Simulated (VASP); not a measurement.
# HfB5C2 (R-3m) in VASP: single point with PBE

Aim: the single point of HfB5C2 with PBE.

Program: VASP 6.6.1. These are calculated values, not measurements. Logs are shortened: lines on timing, memory, paths and dates and some standing lists are left out, and cuts for length are marked.

## 1. The cell of the first run

It takes space group R-3m (No. 166, trigonal). The conventional cell has a = 3.605 Å, b = 3.605 Å, c = 17.327 Å, α = 90.00°, β = 90.00°, γ = 120.00°. Hf (site symmetry -3m) has 8 B at 2.43 to 2.66 Å and 6 C at 2.49 Å within 3.2 Å. B (site symmetry 3m) has 10 B at 1.68 to 2.27 Å and 3 C at 2.34 Å and 1 Hf at 2.43 Å within 2.5 Å. B (site symmetry -3m) has 2 C at 1.52 Å within 2.0 Å. B (site symmetry 3m) has 4 B at 1.68 to 2.22 Å and 3 C at 2.10 Å within 2.3 Å. Within 2.0 Å of C (site symmetry 3m) lie 1 B at 1.52 Å.

The cell was generated, and may not be a known phase.

## 2. Single point, PBE

INCAR reads:

```
PREC = Accurate ; ENCUT = 600
EDIFF = 1E-6 ; ISMEAR = 0
SIGMA = 0.2 ; LREAL = F
LASPH = T ; NELM = 120
ALGO = Normal ; ISIF = 2
LWAVE = F ; LCHARG = F
GGA = PE ; NBANDS = 26
GGA_COMPAT = F
```

KPOINTS reads:

```
Automatic mesh
0
Gamma
  4 4 4
```

POSCAR reads:

```
HfB5C2
1.0
    1.8024548045      1.0406477666      5.7756992846
   -1.8024548045      1.0406477666      5.7756992846
    0.0000000000     -2.0812955332      5.7756992846
Hf B C
1 5 2
Direct
    0.0000000000      0.0000000000      0.0000000000
    0.8595489640      0.8595489640      0.8595489640
    0.1404510360      0.1404510360      0.1404510360
    0.5000000000      0.5000000000      0.5000000000
    0.7627137400      0.7627137400      0.7627137400
    0.2372862600      0.2372862600      0.2372862600
    0.4121697140      0.4121697140      0.4121697140
    0.5878302860      0.5878302860      0.5878302860
```

Potentials or basis: VASP PAW PBE potentials, release 64 (Hf_pv, B, C).

Started as:

```console
> cat potpaw_PBE.64/Hf_pv/POTCAR potpaw_PBE.64/B/POTCAR potpaw_PBE.64/C/POTCAR > POTCAR
> mpirun -np 1 vasp_std > vasp.out
```

OUTCAR:

```text
PREC = Accurate
   ENCUT = 600
   EDIFF = 1E-6
   ISMEAR = 0
   LREAL = F
   LASPH = T
   NELM = 120
   ISIF = 2
   GGA = PE

 ion  position               nearest neighbor table
   1  0.000  0.000  0.000-   2 2.43   3 2.43   8 2.49   8 2.49   7 2.49   7 2.49   8 2.49   7 2.49
                             6 2.66   5 2.66   6 2.66   5 2.66   6 2.66   5 2.66
   2  0.860  0.860  0.860-   5 1.68   4 2.13   4 2.13   4 2.13   1 2.43
   3  0.140  0.140  0.140-   6 1.68   4 2.13   4 2.13   4 2.13   1 2.43
   4  0.500  0.500  0.500-   7 1.52   8 1.52   3 2.13   3 2.13   2 2.13   2 2.13   3 2.13   2 2.13

   5  0.763  0.763  0.763-   2 1.68   7 2.10   7 2.10   7 2.10   1 2.66   1 2.66   1 2.66
   6  0.237  0.237  0.237-   3 1.68   8 2.10   8 2.10   8 2.10   1 2.66   1 2.66   1 2.66
   7  0.412  0.412  0.412-   4 1.52   5 2.10   5 2.10   5 2.10   1 2.49   1 2.49   1 2.49
   8  0.588  0.588  0.588-   4 1.52   6 2.10   6 2.10   6 2.10   1 2.49   1 2.49   1 2.49

  LATTYP: Found a trigonal (rhomboedric) cell.
 ALAT       =     6.1392583691
 COS(alpha) =     0.8276040966

  Lattice vectors:

 A1 = (   1.8024548045,   1.0406477666,   5.7756992846)
 A2 = (  -1.8024548045,   1.0406477666,   5.7756992846)
 A3 = (   0.0000000000,  -2.0812955332,   5.7756992846)

Analysis of symmetry for initial positions (statically):
=====================================================================
 Subroutine PRICEL returns:
 Original cell was already a primitive cell.

 Routine SETGRP: Setting up the symmetry group for a
 trigonal (rhombohedral) supercell.

 Subroutine GETGRP returns: Found 12 space group operations
 (whereof 12 operations were pure point group operations)
 out of a pool of 12 trial point group operations.

The static configuration has the point symmetry D_3d.

Analysis of symmetry for dynamics (positions and initial velocities):
=====================================================================
 Subroutine PRICEL returns:
 Original cell was already a primitive cell.

 Routine SETGRP: Setting up the symmetry group for a
 trigonal (rhombohedral) supercell.

 Subroutine GETGRP returns: Found 12 space group operations
 (whereof 12 operations were pure point group operations)
 out of a pool of 12 trial point group operations.

The dynamic configuration has the point symmetry D_3d.

 Subroutine INISYM returns: Found 12 space group operations
 (whereof 12 operations are pure point group operations),
 and found     1 'primitive' translations

----------------------------------------------------------------------------------------

                                     Primitive cell

  volume of cell :      65.0016

[... 98 lines left out ...]
   PSTRESS=    0.0 pullay stress
   NELECT =      33.0000    total number of electrons
   NUPDOWN=      -1.0000    fix difference up-down
   EMIN   =  10.00;   EMAX   =-10.00  energy-range for DOS
   EFERMI =   0.00;   METHOD = LEGACY
   ISMEAR =     0;   SIGMA  =   0.20  broadening in eV -4-tet -1-fermi 0-gaus
   EFERMI_NEDOS =   21; number of points for ismear=-14 and -15
   IALGO  =     38    algorithm
   IMIX   =      4    mixing-type and parameters
     AMIX     =   0.40;   BMIX     =  1.00
     AMIX_MAG =   1.60;   BMIX_MAG =  1.00
  volume/ion in A,a.u.               =       8.13        54.83
  Fermi-wavevector in a.u.,A,eV,Ry     =   1.305985  2.467954 23.206050  1.705597
  Thomas-Fermi vector in A             =   2.436817
   LORBIT       =      0    0 simple, 1 ext, 2 COOP (PROOUT), +10 PAW based schemes
   GGA     = PE    functional components
   LHFCALC =     F    Hartree Fock is set to
   AEXX    =    0.0000 exact exchange contribution
   IVDW    =     0    specifies the selected vdW correction
   LEPSILON=     F    determine dielectric tensor
   LRPA    =     F    only Hartree local field effects (RPA)
 non-spin polarized calculation
 Gauss-broadening in eV      SIGMA  =   0.20
  energy-cutoff  :      600.00
  volume of cell :       65.00
 maximum number of plane-waves:      2178
 NGX is ok and might be reduce to    50

 number of electron      33.0000001 magnetization

 Free energy of the ion-electron system (eV)
  ---------------------------------------------------
  ext. energy  EPLUGINS =         0.00000000
  ---------------------------------------------------
  free energy    TOTEN  =       -52.80197649 eV

  energy without entropy =      -52.76051610  energy(sigma->0) =      -52.78124629

 E-fermi :   7.8503     XC(G=0): -12.4380

 val. band max:        7.8171352956   @ k =  -0.2500   0.5000   0.2500
 cond. band min:       7.9600868359   @ k =   0.5000   0.5000   0.5000
 fundamental gap:      0.1429515403
 Fermi energy:         7.8503484805

 k-point     1 :       0.0000    0.0000    0.0000
  band No.  band energies     occupation
      1     -23.1871      2.00000
      2     -23.1565      2.00000
      3     -23.1565      2.00000
      4      -9.3191      2.00000
      5      -6.0343      2.00000
      6      -2.6725      2.00000
[... 366 lines left out ...]
     25      12.3957      0.00000
     26      13.5317      0.00000

------------------------ aborting loop because EDIFF is reached ----------------------------------------

  FORCE on cell =-STRESS in cart. coord.  units (eV):
  Direction    XX          YY          ZZ          XY          YZ          ZX
  --------------------------------------------------------------------------------------
  -------------------------------------------------------------------------------------
  Total       -0.4341936     -0.4341936     -0.2235025      0.0000000     -0.0000000     -0.0000000
  in kB      -10.7021251    -10.7021251     -5.5089519      0.0000000     -0.0000000     -0.0000000
  external PRESSURE =      -8.9710674 kB  Pullay stress =       0.0000000 kB

 VOLUME and BASIS-vectors are now :
 -----------------------------------------------------------------------------
  energy-cutoff  :      600.00
  volume of cell :       65.00
      direct lattice vectors                 reciprocal lattice vectors
     1.802454804  1.040647767  5.775699285     0.277399466  0.160156656  0.057713069
    -1.802454804  1.040647767  5.775699285    -0.277399466  0.160156656  0.057713069
     0.000000000 -2.081295533  5.775699285     0.000000000 -0.320313313  0.057713069

 POSITION                                       TOTAL-FORCE (eV/Angst)
 -----------------------------------------------------------------------------------
      0.00000      0.00000      0.00000        -0.000000     -0.000000      0.000000
      0.00000      0.00000     14.89349        -0.000000     -0.000000      0.018459
      0.00000      0.00000      2.43361        -0.000000     -0.000000     -0.018459
      0.00000      0.00000      8.66355         0.000000     -0.000000      0.000000
      0.00000      0.00000     13.21562        -0.000000     -0.000000     -0.031465
      0.00000      0.00000      4.11148        -0.000000     -0.000000      0.031465
      0.00000      0.00000      7.14170        -0.000000      0.000000     -0.049435
      0.00000      0.00000     10.18539        -0.000000     -0.000000      0.049435
 -----------------------------------------------------------------------------------
    total drift:                               -0.000000      0.000000      0.000000

  FREE ENERGIE OF THE ION-ELECTRON SYSTEM (eV)
  ---------------------------------------------------
  free  energy   TOTEN  =       -52.8019764899 eV

  energy  without entropy=      -52.7605160992  energy(sigma->0) =      -52.78124629
```

OSZICAR:

```text
N       E                     dE             d eps       ncg     rms          rms(c)
DAV:   1     0.102500672165E+03    0.10250E+03   -0.17288E+04   676   0.132E+03
DAV:   2    -0.484966837956E+02   -0.15100E+03   -0.14057E+03   830   0.277E+02
DAV:   3    -0.561725300166E+02   -0.76758E+01   -0.72982E+01   902   0.473E+01
DAV:   4    -0.562919657589E+02   -0.11944E+00   -0.11898E+00   888   0.587E+00
DAV:   5    -0.562938118057E+02   -0.18460E-02   -0.18425E-02   852   0.649E-01    0.431E+01
DAV:   6    -0.529174334467E+02    0.33764E+01   -0.89787E+00   782   0.139E+01    0.327E+01
DAV:   7    -0.528243066726E+02    0.93127E-01   -0.15514E+00   882   0.619E+00    0.141E+01
DAV:   8    -0.528116611842E+02    0.12645E-01   -0.12925E-01   886   0.201E+00    0.165E+00
DAV:   9    -0.528028333981E+02    0.88278E-02   -0.30049E-02   856   0.994E-01    0.569E-01
DAV:  10    -0.528020760495E+02    0.75735E-03   -0.45114E-03   854   0.353E-01    0.182E-01
DAV:  11    -0.528019872726E+02    0.88777E-04   -0.44863E-04   878   0.130E-01    0.536E-02
DAV:  12    -0.528019774368E+02    0.98358E-05   -0.78487E-05   862   0.472E-02    0.179E-02
DAV:  13    -0.528019764899E+02    0.94697E-06   -0.82769E-06   884   0.152E-02
   1 F= -.52801976E+02 E0= -.52781246E+02  d E =-.414604E-01
```

Wall time 92 s (1 thread of Intel Xeon 8481C, shared host); peak memory 0.36 GiB.

Results:

```
Free energy            : -52.8020 eV
Pressure               : -0.9 GPa
Largest force          : 0.049 eV/Å
Band gap on the k mesh : zero (an odd number of electrons rules out a gap without spin polarisation)
```

Forces on the atoms (eV/Å):
```
Hf   0.000  0.000  0.000
B    0.000  0.000  0.018
B    0.000  0.000 -0.018
B    0.000  0.000  0.000
B    0.000  0.000 -0.031
B    0.000  0.000  0.031
C    0.000  0.000 -0.049
C    0.000  0.000  0.049
```

Caveat: the k points lie up to 0.51 Å⁻¹ apart, too coarse for converged energies and pressures of a metal; spin-orbit coupling is left out, which moves the levels of the heavy elements; an odd number of electrons without spin polarisation forces a metal; a magnetic or distorted state may lie lower.

The gap in the log of VASP goes by the Fermi energy; the results here count the filled bands.